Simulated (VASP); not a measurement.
# LaB6 (Pm-3m) in VASP: single point with PBEsol

Aim: the single point of LaB6 with PBEsol.

Program: VASP 6.6.1. These are calculated values, not measurements. Logs are shortened: lines on timing, memory, paths and dates and some standing lists are left out, and cuts for length are marked.

### 1 The cell of the first run

It takes space group Pm-3m (No. 221, cubic). Conventional cell: a = 4.130 Å, b = 4.130 Å, c = 4.130 Å, α = 90.00°, β = 90.00°, γ = 90.00°. La (site symmetry m-3m) has 24 B at 3.03 Å and 6 La at 4.13 Å within 4.2 Å. B (site symmetry 4mm) has 5 B at 1.65 to 1.75 Å within 2.2 Å.

### 2 Single point, PBEsol

Contents of INCAR:

```
PREC = Accurate ; ENCUT = 500
EDIFF = 1E-6 ; ISMEAR = -1
SIGMA = 0.15 ; LREAL = F
LASPH = T ; NELM = 200
ALGO = Normal ; ISIF = 2
LWAVE = F ; LCHARG = F
GGA = PS ; NBANDS = 24
GGA_COMPAT = F ; LMAXMIX = 6
```

Contents of KPOINTS:

```
regular mesh
0
Gamma
  8 8 8
```

Contents of POSCAR:

```
LaB6
1.0
    4.1303710216      0.0000000000      0.0000000000
    0.0000000000      4.1303710216      0.0000000000
    0.0000000000      0.0000000000      4.1303710216
La B
1 6
Direct
    0.0000000000      0.0000000000      0.0000000000
    0.1996793948      0.5000000000      0.5000000000
    0.5000000000      0.1996793948      0.5000000000
    0.8003206052      0.5000000000      0.5000000000
    0.5000000000      0.8003206052      0.5000000000
    0.5000000000      0.5000000000      0.1996793948
    0.5000000000      0.5000000000      0.8003206052
```

Potentials or basis: VASP PAW PBE potentials, release 64 (La, B).

Started as:

```bash
> cat potpaw_PBE.64/La/POTCAR potpaw_PBE.64/B/POTCAR > POTCAR
> mpirun -np 1 vasp_std > vasp.out
```

OUTCAR:

```text
PREC = Accurate
   ENCUT = 500
   EDIFF = 1E-6
   ISMEAR = -1
   LREAL = F
   LASPH = T
   NELM = 200
   ISIF = 2
   GGA = PS

 ion  position               nearest neighbor table
   1  0.000  0.000  0.000-
   2  0.200  0.500  0.500-   4 1.65   3 1.75   5 1.75   6 1.75   7 1.75
   3  0.500  0.200  0.500-   5 1.65   4 1.75   2 1.75   6 1.75   7 1.75
   4  0.800  0.500  0.500-   2 1.65   3 1.75   5 1.75   6 1.75   7 1.75
   5  0.500  0.800  0.500-   3 1.65   2 1.75   4 1.75   6 1.75   7 1.75
   6  0.500  0.500  0.200-   7 1.65   3 1.75   4 1.75   5 1.75   2 1.75
   7  0.500  0.500  0.800-   6 1.65   3 1.75   4 1.75   5 1.75   2 1.75

  LATTYP: Found a simple cubic cell.
 ALAT       =     4.1303710216

  Lattice vectors:

 A1 = (   4.1303710216,   0.0000000000,   0.0000000000)
 A2 = (   0.0000000000,   4.1303710216,   0.0000000000)
 A3 = (   0.0000000000,   0.0000000000,   4.1303710216)

Analysis of symmetry for initial positions (statically):
=====================================================================
 Subroutine PRICEL returns:
 Original cell was already a primitive cell.

 Routine SETGRP: Setting up the symmetry group for a
 simple cubic supercell.

 Subroutine GETGRP returns: Found 48 space group operations
 (whereof 48 operations were pure point group operations)
 out of a pool of 48 trial point group operations.

The static configuration has the point symmetry O_h .

Analysis of symmetry for dynamics (positions and initial velocities):
=====================================================================
 Subroutine PRICEL returns:
 Original cell was already a primitive cell.

 Routine SETGRP: Setting up the symmetry group for a
 simple cubic supercell.

 Subroutine GETGRP returns: Found 48 space group operations
 (whereof 48 operations were pure point group operations)
 out of a pool of 48 trial point group operations.

The dynamic configuration has the point symmetry O_h .

 Subroutine INISYM returns: Found 48 space group operations
 (whereof 48 operations are pure point group operations),
 and found     1 'primitive' translations

----------------------------------------------------------------------------------------

                                     Primitive cell

  volume of cell :      70.4640

  direct lattice vectors                    reciprocal lattice vectors
     4.130371022  0.000000000  0.000000000     0.242109001  0.000000000  0.000000000
     0.000000000  4.130371022  0.000000000     0.000000000  0.242109001  0.000000000
     0.000000000  0.000000000  4.130371022     0.000000000  0.000000000  0.242109001

  length of vectors
     4.130371022  4.130371022  4.130371022     0.242109001  0.242109001  0.242109001

  position of ions in fractional coordinates (direct lattice)
     0.000000000  0.000000000  0.000000000
     0.199679395  0.500000000  0.500000000
     0.500000000  0.199679395  0.500000000
     0.800320605  0.500000000  0.500000000
     0.500000000  0.800320605  0.500000000
     0.500000000  0.500000000  0.199679395
     0.500000000  0.500000000  0.800320605

  ion indices of the primitive-cell ions
   primitive index   ion index
                 1           1
                 2           2
                 3           3
                 4           4
                 5           5
                 6           6
                 7           7

----------------------------------------------------------------------------------------

 KPOINTS: regular mesh

Automatic generation of k-mesh.
 Grid dimensions read from file:
 generate k-points for:    8    8    8

 Generating k-lattice:

  Cartesian coordinates                     Fractional coordinates (reciprocal lattice)
     0.030263625  0.000000000  0.000000000     0.125000000  0.000000000  0.000000000
     0.000000000  0.030263625  0.000000000     0.000000000  0.125000000  0.000000000
     0.000000000  0.000000000  0.030263625     0.000000000  0.000000000  0.125000000

  Length of vectors
     0.030263625  0.030263625  0.030263625

  Shift w.r.t. Gamma in fractional coordinates (k-lattice)
     0.000000000  0.000000000  0.000000000

 Subroutine IBZKPT returns following result:
 ===========================================

 Found     35 irreducible k-points:

 Following reciprocal coordinates:
            Coordinates               Weight
  0.000000  0.000000  0.000000      1.000000
  0.125000  0.000000  0.000000      6.000000
  0.250000  0.000000  0.000000      6.000000
  0.375000  0.000000  0.000000      6.000000
  0.500000  0.000000  0.000000      3.000000
  0.125000  0.125000  0.000000     12.000000
[... 16 lines left out ...]
  0.375000  0.375000  0.125000     24.000000
  0.500000  0.375000  0.125000     24.000000
 [... further k-points ...]
   k-points           NKPTS =     35   k-points in BZ     NKDIM =     35   number of bands    NBANDS=     24
   number of dos      NEDOS =    301   number of ions     NIONS =      7
   total plane-waves  NPLWV =  27000
   dimension x,y,z NGX =    30 NGY =   30 NGZ =   30
   dimension x,y,z NGXF=    60 NGYF=   60 NGZF=   60
   ions per type =               1   6
   NGX,Y,Z   is equivalent  to a cutoff of  12.07, 12.07, 12.07 a.u.
   NGXF,Y,Z  is equivalent  to a cutoff of  24.15, 24.15, 24.15 a.u.
 SYSTEM =  unknown system
   PREC   = accura    normal or accurate (medium, high low for compatibility)
   ISTART =      0    job   : 0-new  1-cont  2-samecut
   ICHARG =      2    charge: 1-file 2-atom 10-const
   ISPIN  =      1    spin polarized calculation?
   LNONCOLLINEAR =      F non collinear calculations
   LSORBIT =      F    spin-orbit coupling
   LASPH  =      T    aspherical Exc in radial PAW
   ENCUT  =  500.0 eV  36.75 Ry    6.06 a.u.   7.53  7.53  7.53*2*pi/ulx,y,z
   NELM   =    200;   NELMIN=  2; NELMDL= -5     # of ELM steps
   EDIFF  = 0.1E-05   stopping-criterion for ELM
   LREAL  =      F    real-space projection
   EDIFFG = 0.1E-04   stopping-criterion for IOM
   NSW    =      0    number of steps for IOM
   IBRION =     -1    ionic relax: 0-MD 1-quasi-New 2-CG
   NFREE  =      0    steps in history (QN), initial steepest desc. (CG)
   ISIF   =      2    stress and relaxation
   ISYM   =      2    0-nonsym 1-usesym 2-fastsym
   POTIM  = 0.5000    time-step for ionic-motion
   TEBEG  =    0.0;   TEEND  =   0.0 temperature during run
   PSTRESS=    0.0 pullay stress
   NELECT =      29.0000    total number of electrons
   NUPDOWN=      -1.0000    fix difference up-down
   EMIN   =  10.00;   EMAX   =-10.00  energy-range for DOS
   EFERMI =   0.00;   METHOD = LEGACY
   ISMEAR =    -1;   SIGMA  =   0.15  broadening in eV -4-tet -1-fermi 0-gaus
   EFERMI_NEDOS =   21; number of points for ismear=-14 and -15
   IALGO  =     38    algorithm
   IMIX   =      4    mixing-type and parameters
     AMIX     =   0.40;   BMIX     =  1.00
     AMIX_MAG =   1.60;   BMIX_MAG =  1.00
  volume/ion in A,a.u.               =      10.07        67.93
  Fermi-wavevector in a.u.,A,eV,Ry     =   1.217732  2.301180 20.175692  1.482872
  Thomas-Fermi vector in A             =   2.353043
   LORBIT       =      0    0 simple, 1 ext, 2 COOP (PROOUT), +10 PAW based schemes
   GGA     = PS    functional components
   LHFCALC =     F    Hartree Fock is set to
   AEXX    =    0.0000 exact exchange contribution
   IVDW    =     0    specifies the selected vdW correction
   LEPSILON=     F    determine dielectric tensor
   LRPA    =     F    only Hartree local field effects (RPA)
 non-spin polarized calculation
  energy-cutoff  :      500.00
  volume of cell :       70.46
 maximum number of plane-waves:      1806
   NGX = 15   NGY = 15   NGZ = 15

 number of electron      29.0000003 magnetization

 Free energy of the ion-electron system (eV)
  ---------------------------------------------------
  ext. energy  EPLUGINS =         0.00000000
  ---------------------------------------------------
  free energy    TOTEN  =       -51.56250134 eV

  energy without entropy =      -51.50316538  energy(sigma->0) =      -51.53283336

 E-fermi :   8.5800     XC(G=0): -11.4485

 val. band max:        8.5706653870   @ k =   0.2500   0.2500   0.0000
 cond. band min:       8.6178413576   @ k =   0.1250   0.1250   0.0000
 fundamental gap:      0.0471759706
 Fermi energy:         8.5799941885

 k-point     1 :       0.0000    0.0000    0.0000
  band No.  band energies     occupation
      1     -24.3021      2.00000
      2      -8.0558      2.00000
      3      -8.0558      2.00000
      4      -8.0558      2.00000
      5      -6.9768      2.00000
      6       0.6482      2.00000
[... 16 lines left out ...]
     23      10.8135      0.00000
     24      11.9485      0.00000

 k-point     2 :       0.1250    0.0000    0.0000
  band No.  band energies     occupation
      1     -24.2982      2.00000
      2      -8.2444      2.00000
      3      -8.0428      2.00000
      4      -8.0428      2.00000
      5      -6.7828      2.00000
      6      -0.1302      2.00000
[... 16 lines left out ...]
     23      10.9115      0.00000
     24      11.8858      0.00000

 k-point     3 :       0.2500    0.0000    0.0000
  band No.  band energies     occupation
      1     -24.2885      2.00000
      2      -8.5748      2.00000
      3      -8.0108      2.00000
      4      -8.0108      2.00000
      5      -6.4219      2.00000
      6      -1.0803      2.00000
[... 16 lines left out ...]
     23      11.2649      0.00000
     24      11.3507      0.00000

 k-point     4 :       0.3750    0.0000    0.0000
  band No.  band energies     occupation
      1     -24.2789      2.00000
      2      -8.8302      2.00000
      3      -7.9784      2.00000
      4      -7.9784      2.00000
      5      -6.1053      2.00000
      6      -1.7640      2.00000
[... 16 lines left out ...]
     23      10.9740      0.00000
     24      10.9740      0.00000

 k-point     5 :       0.5000    0.0000    0.0000
  band No.  band energies     occupation
      1     -24.2748      2.00000
      2      -8.9237      2.00000
      3      -7.9647      2.00000
      4      -7.9647      2.00000
      5      -5.9741      2.00000
      6      -2.0204      2.00000
[... 16 lines left out ...]
     23      10.9856      0.00000
     24      11.1076      0.00000

 k-point     6 :       0.1250    0.1250    0.0000
  band No.  band energies     occupation
      1     -24.2942      2.00000
      2      -8.2950      2.00000
      3      -8.1279      2.00000
      4      -8.0300      2.00000
      5      -6.6408      2.00000
      6      -0.3037      2.00000
[... 16 lines left out ...]
     23      10.9956      0.00000
     24      11.9312      0.00000
[... 379 lines left out ...]
 k-point    21 :       0.3750    0.2500    0.1250
  band No.  band energies     occupation
      1     -24.2620      2.00000
      2      -8.6361      2.00000
      3      -8.2734      2.00000
      4      -8.0239      2.00000
      5      -6.2070      2.00000
      6      -1.2078      2.00000
[... 16 lines left out ...]
     23      11.4107      0.00000
     24      11.8446      0.00000

 k-point    22 :       0.5000    0.2500    0.1250
  band No.  band energies     occupation
      1     -24.2581      2.00000
      2      -8.7061      2.00000
      3      -8.2445      2.00000
      4      -8.0080      2.00000
      5      -6.1969      2.00000
      6      -1.3580      2.00000
[... 16 lines left out ...]
     23      11.3752      0.00000
     24      12.2540      0.00000

 k-point    23 :       0.3750    0.3750    0.1250
  band No.  band energies     occupation
      1     -24.2527      2.00000
      2      -8.5391      2.00000
      3      -8.4372      2.00000
      4      -7.9914      2.00000
      5      -6.2969      2.00000
      6      -0.9724      2.00000
[... 16 lines left out ...]
     23      11.5429      0.00000
     24      12.0751      0.00000

 k-point    24 :       0.5000    0.3750    0.1250
  band No.  band energies     occupation
      1     -24.2489      2.00000
      2      -8.5662      2.00000
      3      -8.4285      2.00000
      4      -7.9775      2.00000
      5      -6.3431      2.00000
      6      -0.9791      2.00000
[... 16 lines left out ...]
     23      11.7768      0.00000
     24      12.1208      0.00000

 [... further k-points ...]

------------------------ aborting loop because EDIFF is reached ----------------------------------------

  FORCE on cell =-STRESS in cart. coord.  units (eV):
  Direction    XX          YY          ZZ          XY          YZ          ZX
  --------------------------------------------------------------------------------------
  -------------------------------------------------------------------------------------
  Total        0.0593366      0.0593366      0.0593366     -0.0000000     -0.0000000      0.0000000
  in kB        1.3491680      1.3491680      1.3491680     -0.0000000     -0.0000000      0.0000000
  external PRESSURE =       1.3491680 kB  Pullay stress =       0.0000000 kB

 VOLUME and BASIS-vectors are now :
 -----------------------------------------------------------------------------
  energy-cutoff  :      500.00
  volume of cell :       70.46
      direct lattice vectors                 reciprocal lattice vectors
     4.130371022  0.000000000  0.000000000     0.242109001  0.000000000  0.000000000
     0.000000000  4.130371022  0.000000000     0.000000000  0.242109001  0.000000000
     0.000000000  0.000000000  4.130371022     0.000000000  0.000000000  0.242109001

 POSITION                                       TOTAL-FORCE (eV/Angst)
 -----------------------------------------------------------------------------------
      0.00000      0.00000      0.00000         0.000000     -0.000000     -0.000000
      0.82475      2.06519      2.06519        -0.029828      0.000000     -0.000000
      2.06519      0.82475      2.06519         0.000000     -0.029828     -0.000000
      3.30562      2.06519      2.06519         0.029828     -0.000000     -0.000000
      2.06519      3.30562      2.06519         0.000000      0.029828     -0.000000
      2.06519      2.06519      0.82475         0.000000      0.000000     -0.029828
      2.06519      2.06519      3.30562         0.000000     -0.000000      0.029828
 -----------------------------------------------------------------------------------
    total drift:                                0.000000      0.000000     -0.000000

  FREE ENERGIE OF THE ION-ELECTRON SYSTEM (eV)
  ---------------------------------------------------
  free  energy   TOTEN  =       -51.5625013450 eV

  energy  without entropy=      -51.5031653790  energy(sigma->0) =      -51.53283336
```

It took 2 min on 1 thread of Intel Xeon (Emerald Rapids), shared host; peak memory 0.21 GiB.

What came out:

- Free energy: -51.5625 eV
- Pressure: 0.1 GPa
- Largest force: 0.030 eV/Å
- Band gap on the k mesh: zero (an odd number of electrons rules out a gap without spin polarisation)

Forces on the atoms (eV/Å):
```
La   0.000  0.000  0.000
B   -0.030  0.000  0.000
B    0.000 -0.030  0.000
B    0.030  0.000  0.000
B    0.000  0.030  0.000
B    0.000  0.000 -0.030
B    0.000  0.000  0.030
```

Caveat: the PAW data sets were made with another functional, which shifts forces and pressure a little; spin-orbit coupling is left out, which moves the levels of the heavy elements; an odd number of electrons without spin polarisation forces a metal; a magnetic or distorted state may lie lower.

The gap in the log of VASP goes by the Fermi energy; the results here count the filled bands.